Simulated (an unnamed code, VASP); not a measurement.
## TaTe in VASP and in the unnamed code

Contents of INCAR:

```
SYSTEM = TaTe
PREC = Accurate
ENCUT = 500
EDIFF = 1E-7
ISMEAR = -1
SIGMA = 0.05
LREAL = .False.
LASPH = .True.
NELM = 120
ALGO = Normal
ISIF = 3
LWAVE = .False.
LCHARG = .False.
GGA = RP
IVDW = 12
IBRION = 2
NSW = 60
EDIFFG = -0.01
GGA_COMPAT = .False.
NELMIN = 4
```

KPOINTS

```
Automatic mesh
0
Gamma
  7 7 7
  0 0 0
```

Contents of POSCAR:

```
TaTe
1.0
    3.6169455900      0.0000000000      0.0000000000
    0.0000000000      3.6169455900      0.0000000000
    0.0000000000      0.0000000000      3.6169455900
Ta Te
1 1
Direct
    0.0000000000      0.0000000000      0.0000000000
    0.5000000000      0.5000000000      0.5000000000
```

File input.yaml:

```yaml
crystal:
  lattice:
    - [3.61694559, 0.0, 0.0]
    - [0.0, 3.61694559, 0.0]
    - [0.0, 0.0, 3.61694559]
  atoms:
    - { symbol: Ta, position: [0.0, 0.0, 0.0] }
    - { symbol: Te, position: [0.5, 0.5, 0.5] }
hamiltonian:
  xc: rpbe
  pseudopotentials: { kind: paw }
  dispersion: d3bj
kpoints:
  mp_grid: { grid: [7, 7, 7] }
scf:
  occupations: { method: fermi_dirac, width: 0.05 }
output:
  forces: true
  stress: true
  eigenvalues: true
relax:
  f_tol: 0.01
  max_steps: 40
  cell: { stress_tol: 0.05 }
```

Alike in both runs: task relaxation of cell and atoms; functional RPBE; dispersion D3(BJ); k mesh 7 × 7 × 7; occupations fermi-dirac, width 0.05 eV; no spin polarisation.

|  | VASP | unnamed code |
| --- | --- | --- |
| version | VASP 6.6.1 | unnamed code |
| potentials or method | VASP PAW PBE potentials, release 64 (Ta_pv, Te) | unnamed-code PAW |
| plane-wave cutoff (eV) | 500 | 420 |
| valence electrons in the cell | 17 | 29 |

|  | VASP | unnamed code | unnamed code less VASP |
| --- | --- | --- | --- |
| gap on the k mesh at the Fermi level, each at its own relaxed structure (eV) | none | none | - |
| relaxed volume (Å³/atom) | 16.08 | 16.07 | -0.007 |
| relaxed cell length with the largest relative difference (Å) | 3.180 | 3.180 | -0.0005 |

VASP's potentials were made for PBE, not for RPBE. A gap of «none» marks a metal or a gap that the smearing closes. VASP's potentials hold 17 valence electrons a cell and the unnamed code's 29, so a difference there can come from the potentials and not from the codes.

Spin-orbit coupling is off throughout. Noted on VASP's run: the volume moved by over 15 %. Noted on the unnamed code's run: the volume moved by over 15 %; the plane-wave basis is chosen anew once the cell has moved, so the energies of steps on either side of that aren't comparable.

How long it took:

- unnamed code: 8 s of wall time on 2 threads of an Intel Xeon at 2.7 GHz, started by `dft run input.yaml --threads 2 --pin off --max-ram 5632MiB --backend cpu --events-out ev --progress --plain --runs-dir out`.

Each run was timed once on a host shared with other jobs, which can slow it. The unnamed code's time covers its whole relaxation, of 8 steps. The unnamed code was a development build. These times show the scale of the cost.
